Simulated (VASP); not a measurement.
Write the native input for VASP 6.6.1 that does the following.

| Item | Value |
| --- | --- |
| Task | single point |
| Functional | r2SCAN |
| Potentials or basis | VASP PAW PBE potentials, release 64 (Ti_sv, Co) |
| Cutoff | 520 eV |
| k mesh | 10 × 10 × 10 |
| Occupations | gaussian, width 0.1 eV |
| Spin | no spin polarisation |
| Dipole correction | no |
| Further INCAR settings | ALGO = Normal; EDIFF = 1e-06; NBANDS = 39 |

TiCo2:

```xyz
6
Lattice="0.0000 3.3520 3.3520 3.3520 0.0000 3.3520 3.3520 3.3520 0.0000" Properties=species:S:1:pos:R:3 pbc="T T T"
Ti    3.3520    3.3520    3.3520
Ti    5.0280    5.0280    5.0280
Co    0.8380    0.8380    0.8380
Co    0.8380    2.5140    2.5140
Co    2.5140    2.5140    0.8380
Co    2.5140    0.8380    2.5140
```

One way to write it, as run:

POSCAR

```
TiCo2
1.0
    0.0000000000      3.3520000000      3.3520000000
    3.3520000000      0.0000000000      3.3520000000
    3.3520000000      3.3520000000      0.0000000000
Ti Co
2 4
Direct
    0.5000000000      0.5000000000      0.5000000000
    0.7500000000      0.7500000000      0.7500000000
    0.1250000000      0.1250000000      0.1250000000
    0.6250000000      0.1250000000      0.1250000000
    0.1250000000      0.1250000000      0.6250000000
    0.1250000000      0.6250000000      0.1250000000
```

INCAR.step1

```
SYSTEM = TiCo2
PREC     = Accurate       ! precision mode
ENCUT    = 520            ! plane-wave cutoff, eV
ISMEAR   = 0              ! smearing method
SIGMA    = 0.1            ! smearing width, eV
LREAL    = .FALSE.        ! projectors in reciprocal space
LASPH    = .TRUE.         ! aspherical terms in the spheres
NELM     = 60             ! most SCF steps
NBANDS   = 39             ! bands
GGA      = PE             ! functional
ALGO     = Normal         ! electronic algorithm
EDIFF    = 1E-4           ! SCF threshold, eV
LWAVE    = .TRUE.         ! write WAVECAR
LCHARG   = .FALSE.        ! write CHGCAR
```

INCAR.step2

```
SYSTEM = TiCo2
PREC     = Accurate       ! precision mode
ENCUT    = 520            ! plane-wave cutoff, eV
EDIFF    = 1E-6           ! SCF threshold, eV
ISMEAR   = 0              ! smearing method
SIGMA    = 0.1            ! smearing width, eV
LREAL    = .FALSE.        ! projectors in reciprocal space
LASPH    = .TRUE.         ! aspherical terms in the spheres
NELM     = 60             ! most SCF steps
ALGO     = Normal         ! electronic algorithm
ISIF     = 2              ! what is computed and relaxed
LWAVE    = .FALSE.        ! write WAVECAR
LCHARG   = .FALSE.        ! write CHGCAR
METAGGA  = R2SCAN         ! meta-GGA
LMIXTAU  = .TRUE.       
NBANDS   = 39             ! bands
ISTART   = 1
```

KPOINTS

```
regular mesh
0
G
  10 10 10
  0 0 0
```

Potentials or basis: VASP PAW PBE potentials, release 64 (Ti_sv, Co).

The run is started by

```console
$ cat potpaw_PBE.64/Ti_sv/POTCAR potpaw_PBE.64/Co/POTCAR > POTCAR
$ cp INCAR.step1 INCAR
$ mpirun -np 1 vasp_std > vasp.out
$ cp INCAR.step2 INCAR
$ mpirun -np 1 vasp_std > vasp.out
```

It gave:

```yaml
Pressure: -11.2 GPa
Band_gap_on_the_k_mesh: zero (bands 30 and 31 overlap by 0.87 eV)
```

Caveat: the cell stands under tension; the PAW data sets were made with another functional, which shifts forces and pressure a little; the run has no spin polarisation.

It took 13 min on 1 thread of Intel Xeon 8259CL (shared host), peak memory 0.29 GiB.
